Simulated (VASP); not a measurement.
# Sn (I4_1/amd) in VASP: notebook, part 2 of 2

VASP 6.6.1. The steps go on from the part before.

## Step 3: Single point, r2SCAN

The input, POSCAR:

```
Sn
1.0
    3.1840927596      0.0000000000      0.0000000000
   -1.5920463798      4.1617642375      0.0000000000
    1.5920463798      0.0000000000      4.1617642375
Sn
2
Direct
    0.0000000000      0.0000000000      0.0000000000
    0.7500000000      0.5000000000      0.5000000000
```

The input, INCAR.step1:

```
PREC = Accurate
ENCUT = 520
ISMEAR = 0
SIGMA = 0.1
LREAL = F
LASPH = T
NELM = 80
ISYM = 0
NBANDS = 21
GGA = PE
ALGO = Normal
EDIFF = 1E-4
LWAVE = T
LCHARG = F
```

The input, INCAR.step2:

```
PREC = Accurate
ENCUT = 520
EDIFF = 1E-7
ISMEAR = 0
SIGMA = 0.1
LREAL = F
LASPH = T
NELM = 80
ALGO = Normal
ISIF = 2
LWAVE = F
LCHARG = T
METAGGA = R2SCAN
LMIXTAU = T
LELF = T
LVHAR = T
ISYM = 0
NBANDS = 21
ISTART = 1
```

The input, KPOINTS:

```
regular mesh
0
Gamma
  12 8 8
```

Potentials or basis: VASP PAW PBE potentials, release 64 (Sn_d).

Started as:

```bash
> cat potpaw_PBE.64/Sn_d/POTCAR > POTCAR
> cp INCAR.step1 INCAR
> mpirun -np 1 vasp_std > vasp.out
> cp INCAR.step2 INCAR
> mpirun -np 1 vasp_std > vasp.out
```

OUTCAR:

```text
PREC = Accurate
   ENCUT = 520
   EDIFF = 1E-7
   ISMEAR = 0
   LREAL = F
   LASPH = T
   NELM = 80
   ISIF = 2
   METAGGA = R2SCAN
   ISYM = 0
   ISTART = 1

 ion  position               nearest neighbor table
   1  0.000  0.000  0.000-   2 3.05   2 3.05   2 3.05   2 3.05
   2  0.750  0.500  0.500-   1 3.05   1 3.05   1 3.05   1 3.05

IMPORTANT INFORMATION: All symmetrisations will be switched off!
NOSYMM: (Re-)initialisation of all symmetry stuff for point group C_1.

----------------------------------------------------------------------------------------

                                     Primitive cell

  volume of cell :      55.1494

  direct lattice vectors                    reciprocal lattice vectors
     3.184092760  0.000000000  0.000000000     0.314061202  0.120141356 -0.120141356
    -1.592046380  4.161764237  0.000000000     0.000000000  0.240282713  0.000000000
     1.592046380  0.000000000  4.161764237     0.000000000  0.000000000  0.240282713

  length of vectors
     3.184092760  4.455882993  4.455882993     0.357074684  0.240282713  0.240282713

  position of ions in fractional coordinates (direct lattice)
     0.000000000  0.000000000  0.000000000
     0.750000000  0.500000000  0.500000000

  ion indices of the primitive-cell ions
   primitive index   ion index
                 1           1
                 2           2

----------------------------------------------------------------------------------------

 KPOINTS: regular mesh

Automatic generation of k-mesh.
 Grid dimensions read from file:
 generate k-points for:   12    8    8

 Generating k-lattice:

  Cartesian coordinates                     Fractional coordinates (reciprocal lattice)
     0.026171767  0.010011780 -0.010011780     0.083333333  0.000000000  0.000000000
     0.000000000  0.030035339  0.000000000     0.000000000  0.125000000  0.000000000
     0.000000000  0.000000000  0.030035339     0.000000000  0.000000000  0.125000000

  Length of vectors
     0.029756224  0.030035339  0.030035339

  Shift w.r.t. Gamma in fractional coordinates (k-lattice)
     0.000000000  0.000000000  0.000000000

 -----------------------------------------------------------------------------
|                                                                             |
|           W    W    AA    RRRRR   N    N  II  N    N   GGGG   !!!           |
|           W    W   A  A   R    R  NN   N  II  NN   N  G    G  !!!           |
|           W    W  A    A  R    R  N N  N  II  N N  N  G       !!!           |
|           W WW W  AAAAAA  RRRRR   N  N N  II  N  N N  G  GGG   !            |
|           WW  WW  A    A  R   R   N   NN  II  N   NN  G    G                |
|           W    W  A    A  R    R  N    N  II  N    N   GGGG   !!!           |
|                                                                             |
|     Your reciprocal lattice and k-lattice belong to different lattice       |
|     classes:                                                                |
|                                                                             |
|        The reciprocal lattice is body-centered tetragonal,                  |
|        whereas your k-lattice is base-centered monoclinic.                  |
|                                                                             |
|     Results are often still useful ...                                      |
|                                                                             |
 -----------------------------------------------------------------------------

 WARNING: IBZKPT: internal override: KBLOWUP is changed to .FALSE.
      ... skipping the blow-up phase ...

 Subroutine IBZKPT returns following result:
 ===========================================

 Found    388 irreducible k-points:

 Following reciprocal coordinates:
            Coordinates               Weight
  0.000000  0.000000  0.000000      1.000000
  0.083333  0.000000 -0.000000      2.000000
  0.166667  0.000000  0.000000      2.000000
  0.250000  0.000000 -0.000000      2.000000
  0.333333  0.000000  0.000000      2.000000
  0.416667  0.000000 -0.000000      2.000000
[... 16 lines left out ...]
  0.250000  0.250000 -0.000000      2.000000
  0.333333  0.250000  0.000000      2.000000
 [... further k-points ...]
   k-points           NKPTS =    388   k-points in BZ     NKDIM =    388   number of bands    NBANDS=     21
   number of dos      NEDOS =    301   number of ions     NIONS =      2
   total plane-waves  NPLWV =  31104
   dimension x,y,z NGX =    24 NGY =   36 NGZ =   36
   dimension x,y,z NGXF=    48 NGYF=   72 NGZF=   72
   ions per type =               2
   NGX,Y,Z   is equivalent  to a cutoff of  12.53, 13.43, 13.43 a.u.
   NGXF,Y,Z  is equivalent  to a cutoff of  25.06, 26.86, 26.86 a.u.
 SYSTEM =  unknown system
   PREC   = accura    normal or accurate (medium, high low for compatibility)
   ISTART =      1    job   : 0-new  1-cont  2-samecut
   ICHARG =      0    charge: 1-file 2-atom 10-const
   ISPIN  =      1    spin polarized calculation?
   LNONCOLLINEAR =      F non collinear calculations
   LSORBIT =      F    spin-orbit coupling
   LASPH  =      T    aspherical Exc in radial PAW
   ENCUT  =  520.0 eV  38.22 Ry    6.18 a.u.   5.92  8.28  8.28*2*pi/ulx,y,z
   NELM   =     80;   NELMIN=  2; NELMDL=  0     # of ELM steps
   EDIFF  = 0.1E-06   stopping-criterion for ELM
   LREAL  =      F    real-space projection
   EDIFFG = 0.1E-05   stopping-criterion for IOM
   NSW    =      0    number of steps for IOM
   IBRION =     -1    ionic relax: 0-MD 1-quasi-New 2-CG
   NFREE  =      0    steps in history (QN), initial steepest desc. (CG)
   ISIF   =      2    stress and relaxation
   ISYM   =      0    0-nonsym 1-usesym 2-fastsym
   POTIM  = 0.5000    time-step for ionic-motion
   TEBEG  =    0.0;   TEEND  =   0.0 temperature during run
   PSTRESS=    0.0 pullay stress
   NELECT =      28.0000    total number of electrons
   NUPDOWN=      -1.0000    fix difference up-down
   EMIN   =  10.00;   EMAX   =-10.00  energy-range for DOS
   EFERMI =   0.00;   METHOD = LEGACY
   ISMEAR =     0;   SIGMA  =   0.10  broadening in eV -4-tet -1-fermi 0-gaus
   EFERMI_NEDOS =   21; number of points for ismear=-14 and -15
   IALGO  =     38    algorithm
   IMIX   =      4    mixing-type and parameters
     AMIX     =   0.40;   BMIX     =  1.00
     AMIX_MAG =   1.60;   BMIX_MAG =  1.00
  volume/ion in A,a.u.               =      27.57       186.08
  Fermi-wavevector in a.u.,A,eV,Ry     =   1.306012  2.468006 23.207026  1.705668
  Thomas-Fermi vector in A             =   2.436843
   LORBIT       =      0    0 simple, 1 ext, 2 COOP (PROOUT), +10 PAW based schemes
   METAGGA = R2SCAN    functional components
   LHFCALC =     F    Hartree Fock is set to
   AEXX    =    0.0000 exact exchange contribution
   IVDW    =     0    specifies the selected vdW correction
   LEPSILON=     F    determine dielectric tensor
   LRPA    =     F    only Hartree local field effects (RPA)
 non-spin polarized calculation
 Gauss-broadening in eV      SIGMA  =   0.10
  energy-cutoff  :      520.00
  volume of cell :       55.15
 maximum number of plane-waves:      1504
   NGX = 11   NGY = 17   NGZ = 17

 number of electron      27.9999984 magnetization

 Free energy of the ion-electron system (eV)
  ---------------------------------------------------
  ext. energy  EPLUGINS =         0.00000000
  ---------------------------------------------------
  free energy    TOTEN  =       -49.24312293 eV

  energy without entropy =      -49.23780928  energy(sigma->0) =      -49.24046611

 E-fermi :   7.7177     XC(G=0): -11.0444

 val. band max:        7.7115073996   @ k =  -0.2500  -0.2500   0.1250
 cond. band min:       7.7253165151   @ k =   0.1667   0.3750   0.1250
 fundamental gap:      0.0138091155
 Fermi energy:         7.7177090695

 k-point     1 :       0.0000    0.0000    0.0000
  band No.  band energies     occupation
      1     -14.6160      2.00000
      2     -14.5373      2.00000
      3     -14.4829      2.00000
      4     -14.4815      2.00000
      5     -14.3171      2.00000
      6     -14.3145      2.00000
[... 550 lines left out ...]
      5     -14.3760      2.00000
      6     -14.3238      2.00000
[... 13 lines left out ...]
     20      17.2314      0.00000
     21      17.4909      0.00000

 [... further k-points ...]

------------------------ aborting loop because EDIFF is reached ----------------------------------------

  FORCE on cell =-STRESS in cart. coord.  units (eV):
  Direction    XX          YY          ZZ          XY          YZ          ZX
  --------------------------------------------------------------------------------------
  -------------------------------------------------------------------------------------
  Total        0.0740161     -0.0609097     -0.0609099      0.0353861     -0.1985141     -0.0353868
  in kB        2.1502851     -1.7695239     -1.7695309      1.0280227     -5.7671491     -1.0280421
  external PRESSURE =      -0.4629232 kB  Pullay stress =       0.0000000 kB

 VOLUME and BASIS-vectors are now :
 -----------------------------------------------------------------------------
  energy-cutoff  :      520.00
  volume of cell :       55.15
      direct lattice vectors                 reciprocal lattice vectors
     3.184092760  0.000000000  0.000000000     0.314061202  0.120141356 -0.120141356
    -1.592046380  4.161764237  0.000000000     0.000000000  0.240282713  0.000000000
     1.592046380  0.000000000  4.161764237     0.000000000  0.000000000  0.240282713

 POSITION                                       TOTAL-FORCE (eV/Angst)
 -----------------------------------------------------------------------------------
      0.00000      0.00000      0.00000        -0.000925     -0.003482      0.003482
      2.38807      2.08088      2.08088         0.000925      0.003482     -0.003482
 -----------------------------------------------------------------------------------
    total drift:                                0.000000     -0.000000      0.000000

  FREE ENERGIE OF THE ION-ELECTRON SYSTEM (eV)
  ---------------------------------------------------
  free  energy   TOTEN  =       -49.2431229281 eV

  energy  without entropy=      -49.2378092834  energy(sigma->0) =      -49.24046611
```

Run time: 16 min. Hardware: 1 thread of AMD EPYC 9R45 (Zen 5), shared host; peak memory 0.42 GiB.

Results:

```yaml
Free_energy: -49.2431 eV
Pressure: 0.0 GPa
Largest_force: 0.005 eV/Å
Band_gap_on_the_k_mesh: zero (bands 14 and 15 overlap by 4.22 eV)
```

Forces in eV/Å, atoms in the order of the input:
```
Sn  -0.001 -0.003  0.003
Sn   0.001  0.003 -0.003
```

Caveat: the PAW data sets were made with another functional, which shifts forces and pressure a little; spin-orbit coupling is left out, which moves the levels of the heavy elements.

## Step 4: Single point, r2SCAN

This run uses another cell than the first one, of 27.63 Å³/atom.

The input, POSCAR:

```
Sn
1.0
   -2.9455924634      2.9455924634      1.5924303844
    2.9455924634     -2.9455924634      1.5924303844
    2.9455924634      2.9455924634     -1.5924303844
Sn
2
Direct
    0.0000000000      0.0000000000      0.0000000000
    0.7500000000      0.2500000000      0.5000000000
```

The input, INCAR.step1:

```
ALGO = Normal ; EDIFF = 1E-4
ENCUT = 520 ; GGA = PE
ISMEAR = -1 ; LASPH = T
LCHARG = F ; LREAL = F
LWAVE = T ; NBANDS = 21
NELM = 60 ; PREC = Accurate
SIGMA = 0.15
```

The input, INCAR.step2:

```
ALGO = Normal ; EDIFF = 1E-6
ENCUT = 520 ; ISIF = 2
ISMEAR = -1 ; ISTART = 1
LASPH = T ; LCHARG = F
LMIXTAU = T ; LREAL = F
LWAVE = F ; METAGGA = R2SCAN
NBANDS = 21 ; NELM = 60
PREC = Accurate ; SIGMA = 0.15
```

The input, KPOINTS:

```
k-points
0
Gamma
  16 16 16
```

Potentials or basis: VASP PAW PBE potentials, release 64 (Sn_d).

Started as:

```bash
> cat potpaw_PBE.64/Sn_d/POTCAR > POTCAR
> cp INCAR.step1 INCAR
> mpirun -np 1 vasp_std > vasp.out
> cp INCAR.step2 INCAR
> mpirun -np 1 vasp_std > vasp.out
```

OUTCAR:

```text
EDIFF = 1E-6
   ENCUT = 520
   ISIF = 2
   ISMEAR = -1
   ISTART = 1
   LASPH = T
   LREAL = F
   METAGGA = R2SCAN
   NELM = 60
   PREC = Accurate

 ion  position               nearest neighbor table
   1  0.000  0.000  0.000-   2 3.05   2 3.05   2 3.05   2 3.05
   2  0.750  0.250  0.500-   1 3.05   1 3.05   1 3.05   1 3.05

  LATTYP: Found a body centered tetragonal cell.
 ALAT       =     5.8911849268
 C/A-ratio  =     0.5406146316

  Lattice vectors:

[... 766 lines left out ...]

  FORCE on cell =-STRESS in cart. coord.  units (eV):
  Direction    XX          YY          ZZ          XY          YZ          ZX
  --------------------------------------------------------------------------------------
  -------------------------------------------------------------------------------------
  Total       -0.0083755     -0.0083755     -0.0118949      0.0000000      0.0000000      0.0000000
  in kB       -0.2428037     -0.2428037     -0.3448292      0.0000000      0.0000000      0.0000000
  external PRESSURE =      -0.2768122 kB  Pullay stress =       0.0000000 kB

 VOLUME and BASIS-vectors are now :
 -----------------------------------------------------------------------------
  energy-cutoff  :      520.00
  volume of cell :       55.27
      direct lattice vectors                 reciprocal lattice vectors
    -2.945592463  2.945592463  1.592430384     0.000000000  0.169745138  0.313985468
     2.945592463 -2.945592463  1.592430384     0.169745138  0.000000000  0.313985468
     2.945592463  2.945592463 -1.592430384     0.169745138  0.169745138  0.000000000

 POSITION                                       TOTAL-FORCE (eV/Angst)
 -----------------------------------------------------------------------------------
      0.00000      0.00000      0.00000        -0.000000      0.000000      0.000000
      0.00000      2.94559      0.79622         0.000000     -0.000000     -0.000000
 -----------------------------------------------------------------------------------
    total drift:                               -0.000000      0.000000     -0.000000

  FREE ENERGIE OF THE ION-ELECTRON SYSTEM (eV)
  ---------------------------------------------------
  free  energy   TOTEN  =       -49.2791341277 eV

  energy  without entropy=      -49.2146581820  energy(sigma->0) =      -49.24689615
```

OUTCAR.step1:

```text
EDIFF = 1E-4
   ENCUT = 520
   GGA = PE
   ISMEAR = -1
   LASPH = T
   LREAL = F
[... 798 lines left out ...]
 -----------------------------------------------------------------------------------
      0.00000      0.00000      0.00000        -0.000000      0.000000      0.000000
      0.00000      2.94559      0.79622         0.000000     -0.000000     -0.000000
 -----------------------------------------------------------------------------------
    total drift:                               -0.000000      0.000000     -0.000000

  FREE ENERGIE OF THE ION-ELECTRON SYSTEM (eV)
  ---------------------------------------------------
  free  energy   TOTEN  =        -7.6418205064 eV

  energy  without entropy=       -7.5708170854  energy(sigma->0) =       -7.60631880
```

OSZICAR.step1:

```text
N       E                     dE             d eps       ncg     rms          rms(c)
DAV:   1     0.222566935694E+03    0.22257E+03   -0.14427E+04 14923   0.207E+03
DAV:   2     0.154995361781E+02   -0.20707E+03   -0.20289E+03 14753   0.456E+02
DAV:   3    -0.691785692402E+01   -0.22417E+02   -0.22230E+02 16981   0.135E+02
DAV:   4    -0.763127233563E+01   -0.71342E+00   -0.71291E+00 16673   0.266E+01
DAV:   5    -0.766013670775E+01   -0.28864E-01   -0.28864E-01 20666   0.504E+00    0.230E+00
DAV:   6    -0.764528926427E+01    0.14847E-01   -0.31336E-02 19915   0.245E+00    0.129E+00
DAV:   7    -0.764185564136E+01    0.34336E-02   -0.17893E-02 19910   0.188E+00    0.164E-01
DAV:   8    -0.764181598510E+01    0.39656E-04   -0.19501E-03 18005   0.579E-01    0.384E-02
DAV:   9    -0.764182050637E+01   -0.45213E-05   -0.45281E-05 10384   0.695E-02
   1 F= -.76418205E+01 E0= -.76063188E+01  d E =-.710034E-01
```

Run time: 34 min. Hardware: 1 thread of Intel Xeon 8259CL, shared host; peak memory 0.45 GiB.

What came out:

* Free energy: -49.2791 eV
* Pressure: 0.0 GPa
* Band gap on the k mesh: zero (bands 14 and 15 overlap by 4.38 eV)

Caveat: the PAW data sets were made with another functional, which shifts forces and pressure a little; spin-orbit coupling is left out, which moves the levels of the heavy elements.

## Step 5: Single point, r2SCAN

The input, POSCAR:

```
Sn
1.0
    3.1840927750      0.0000000000      0.0000000000
    0.0000000000      5.8856234502      0.0000000000
    1.5920463875     -2.9428117251      2.9428117251
Sn
2
Direct
    0.0000000000      0.0000000000      0.0000000000
    0.7500000000      0.5000000000      0.0000000000
```

The input, INCAR.step1:

```
ALGO = Normal ; EDIFF = 1E-4
ENCUT = 520 ; GGA = PE
ISMEAR = 0 ; ISYM = 0
LASPH = True ; LCHARG = False
LREAL = False ; LWAVE = True
NBANDS = 21 ; NELM = 80
PREC = Accurate ; SIGMA = 0.1
```

The input, INCAR.step2:

```
ALGO = Normal ; EDIFF = 1E-6
ENCUT = 520 ; ISIF = 2
ISMEAR = 0 ; ISTART = 1
ISYM = 0 ; LASPH = True
LCHARG = False ; LMIXTAU = True
LREAL = False ; LWAVE = False
METAGGA = R2SCAN ; NBANDS = 21
NELM = 80 ; PREC = Accurate
SIGMA = 0.1
```

The input, KPOINTS:

```
k-points
0
Gamma
  11 6 12
```

Started as:

```bash
> cat potpaw_PBE.64/Sn_d/POTCAR > POTCAR
> cp INCAR.step1 INCAR
> mpirun -np 1 vasp_std > vasp.out
> cp INCAR.step2 INCAR
> mpirun -np 1 vasp_std > vasp.out
```

Wall time 26 min (1 thread of Intel Xeon 8259CL, shared host); peak memory 0.48 GiB.

It converged, with:

```
Free energy            : -49.2420 eV
Pressure               : 0.1 GPa
Largest force          : 0.013 eV/Å
Band gap on the k mesh : zero (bands 14 and 15 overlap by 4.24 eV)
```

Forces in eV/Å, atoms in the order of the input:
```
Sn  -0.013  0.000  0.000
Sn   0.013  0.000  0.000
```

Stress tensor (GPa, compression positive):
```
 0.07  0.00  0.08
 0.00 -0.15  0.00
 0.08  0.00  0.29
```

Levels at points of the mesh, in eV from the Fermi level:
| k point | band 11 | band 12 | band 13 | band 14 | band 15 | band 16 | band 17 | band 18 |
| --- | --- | --- | --- | --- | --- | --- | --- | --- |
| (0.00, 0.00, 0.00) | -11.57 | -3.80 | -2.17 | -2.17 | 3.33 | 6.39 | 6.39 | 7.20 |
| (0.00, 0.50, 0.00) | -9.25 | -9.25 | 0.50 | 0.50 | 1.69 | 1.69 | 6.44 | 6.44 |
| (0.00, 0.00, 0.50) | -7.89 | -7.89 | -4.97 | -4.97 | 5.40 | 5.40 | 9.66 | 9.67 |
| (0.00, 0.50, 0.50) | -9.25 | -9.25 | 0.50 | 0.50 | 1.69 | 1.69 | 6.44 | 6.44 |

Caveat: the PAW data sets were made with another functional, which shifts forces and pressure a little; spin-orbit coupling is left out, which moves the levels of the heavy elements.

## Step 6: Summary

```csv
cell,k mesh,smearing,gap on the mesh (eV),pressure (GPa),largest force (eV/Å)
"a = 4.456 Å, angles 97.3, 97.3, 138.1°, 2 atoms, atomic positions A",16 × 16 × 16,gaussian 0.1 eV,none,0.0,-
"a = 3.184, b = 4.456, c = 4.456 Å, angles 97.3, 69.1, 110.9°, 2 atoms, atomic positions B",12 × 8 × 8,gaussian 0.1 eV,none,0.0,0.01
"a = 4.460 Å, angles 97.3, 97.3, 138.2°, 2 atoms, atomic positions A",16 × 16 × 16,fermi-dirac 0.15 eV,none,0.0,-
"a = 3.184, b = 5.886, c = 4.456 Å, angles 131.3, 69.1, 90.0°, 2 atoms, atomic positions C",11 × 6 × 12,gaussian 0.1 eV,none,0.1,0.01
```

Alike in all rows: task single point; level r2SCAN; potentials or basis VASP PAW PBE potentials, release 64 (Sn_d); no spin polarisation; cutoff (eV) 520.

Caveats: the PAW data sets were made with another functional, which shifts forces and pressure a little; spin-orbit coupling is left out, which moves the levels of the heavy elements.

Absolute energies hang on the potentials; compare differences alone.

The gap in the log of VASP goes by the Fermi energy; the results here count the filled bands.